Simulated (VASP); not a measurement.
Crystal: AgCl.

```xyz
4
Lattice="2.4361 -2.4377 0.0000 2.4361 2.4377 0.0000 0.0000 0.0000 5.3801" Properties=species:S:1:pos:R:3 pbc="T T T"
Ag    3.6541    0.0000    2.2187
Ag    2.4361    0.0000    0.0000
Cl    1.2180    0.0000    3.1614
Cl    0.0000    0.0000    0.0000
```

The cell was generated, and may not be a known phase.

* Program: VASP 6.6.1
* Task: relaxation of cell and atoms
* Functional: PBE
* Potentials or basis: VASP PAW PBE potentials, release 64 (Ag_sv_GW, Cl)
* Cutoff: 630 eV
* k mesh: 6 × 6 × 4
* Occupations: gaussian, width 0.1 eV
* Spin: no spin polarisation

At the start: pressure 32.8 GPa; volume 15.97 Å³/atom.

**Question.** Where does the relaxation end?

**Answer.** Over 18 steps the energy falls by 572.3 meV/atom and the volume is 22.40 Å³/atom (+40.2 %); space group Cm (No. 8, to 0.1 Å) before and after.

The path:
```
step  energy change (eV)  largest force (eV/Å)  pressure (GPa)  volume (Å³)
   1              0.0000                2.6555           32.83        63.90
   2             -1.8254                0.6980           -4.96        99.16
   3             -2.0020                0.9101           -0.71        86.97
   4             -2.0027                0.8935           -1.05        87.60
   5             -2.0863                0.6617           -0.35        86.62
   6             -2.1564                0.4069            1.61        84.63
   7             -2.2041                0.3190           -0.10        87.42
   8             -2.2156                0.2799           -1.20        89.67
   9             -2.2474                0.2532           -0.62        88.68
  10             -2.2651                0.2557            0.46        87.27
  11             -2.2752                0.1402            0.07        88.24
  12             -2.2756                0.1372           -0.01        88.51
  13             -2.2822                0.0915            0.04        88.64
  14             -2.2875                0.0575            0.20        88.86
  15             -2.2877                0.0552            0.24        88.90
  16             -2.2881                0.0533           -0.38        90.24
  17             -2.2886                0.0404           -0.11        89.65
  18             -2.2893                0.0341           -0.04        89.60
```

Final structure:
```yaml
crystal:
  lattice:
    - [2.80416, -2.58118, -0.07561]
    - [2.80416, 2.58118, -0.07561]
    - [-0.17580, 0.00000, 6.19436]
  atoms:
    - { symbol: Ag, position: [0.76234, 0.76234, 0.42736] }
    - { symbol: Ag, position: [0.46378, 0.46378, 0.96647] }
    - { symbol: Cl, position: [0.32590, 0.32590, 0.55434] }
    - { symbol: Cl, position: [0.94798, 0.94798, 0.05183] }
```

Caveat: the volume moved by over 15 % at a fixed basis, so the end points are rough.

Run time: the PBE cell relaxation behind this (4 atoms in its input) took 19 min of wall time on one MPI rank of Intel Xeon Platinum 8488C (Sapphire Rapids). The command was `mpirun -np 1 vasp_std > vasp.out`. The host was shared, so the time is rough.
